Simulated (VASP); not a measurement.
Write the native input for VASP 6.6.1 that does the following.

- Task: single point
- Functional: LDA
- Potentials or basis: VASP PAW LDA potentials, release 64 (Mn_pv, O)
- Cutoff: 600 eV
- k mesh: 7 × 7 × 7
- Occupations: gaussian, width 0.05 eV
- Spin: collinear spin, ferromagnetic start
- Starting moments: [1.25, 0.0] μB
- Fixed moment: 1.25 μB
- Hubbard terms: Mn d U = 6.0 eV
- Dipole correction: no
- Further INCAR settings: ALGO = Normal; EDIFF = 1e-06; NBANDS = 20

The structure of MnO lies in POSCAR:

```
MnO
1.0
    0.0000000000      2.2220003300      2.2220003300
    2.2220003300      0.0000000000      2.2220003300
    2.2220003300      2.2220003300      0.0000000000
Mn O
1 1
Direct
    0.0000000000      0.0000000000      0.0000000000
    0.5000000000      0.5000000000      0.5000000000
```

The input as run:

INCAR

```
SYSTEM = MnO
  PREC = Accurate
  ENCUT = 600
  EDIFF = 1E-6
  ISMEAR = 0
  SIGMA = 0.05
  LREAL = .FALSE.
  LASPH = .TRUE.
  NELM = 200
  ALGO = Normal
  ISIF = 2
  LWAVE = .FALSE.
  LCHARG = .FALSE.
  ISPIN = 2
  MAGMOM = 1.25 0
  LORBIT = 11
  NUPDOWN = 1.25
  LMAXMIX = 4
  LDAU = .TRUE.
  LDAUTYPE = 2
  LDAUL = 2 -1
  LDAUU = 6 0
  LDAUJ = 0 0
  LDAUPRINT = 1
  NBANDS = 20
  GGA_COMPAT = .FALSE.
```

KPOINTS

```
Automatic mesh
0
G
  7 7 7
  0 0 0
```

Potentials or basis: VASP PAW LDA potentials, release 64 (Mn_pv, O).

The run is started by

```sh
$ cat potpaw_LDA.64/Mn_pv/POTCAR potpaw_LDA.64/O/POTCAR > POTCAR
$ mpirun -np 1 vasp_std > vasp.out
```

Results of the run:

| Item | Value |
| --- | --- |
| Pressure | -38.2 GPa |
| Net moment | 1.25 μB per cell |
| Site moments | Mn +1.28; O -0.02 μB |
| Valence electrons inside the program's atomic spheres | Mn 11.38; O 4.92 |

Caveat: the cell stands under tension; the total moment is fixed, so each spin has its own Fermi level and the state may be an excited one; a cell with one magnetic atom can't hold antiferromagnetic order, which such compounds often take.

It took 26 s on 1 thread of Intel Xeon 8481C (shared host), peak memory 0.16 GiB.
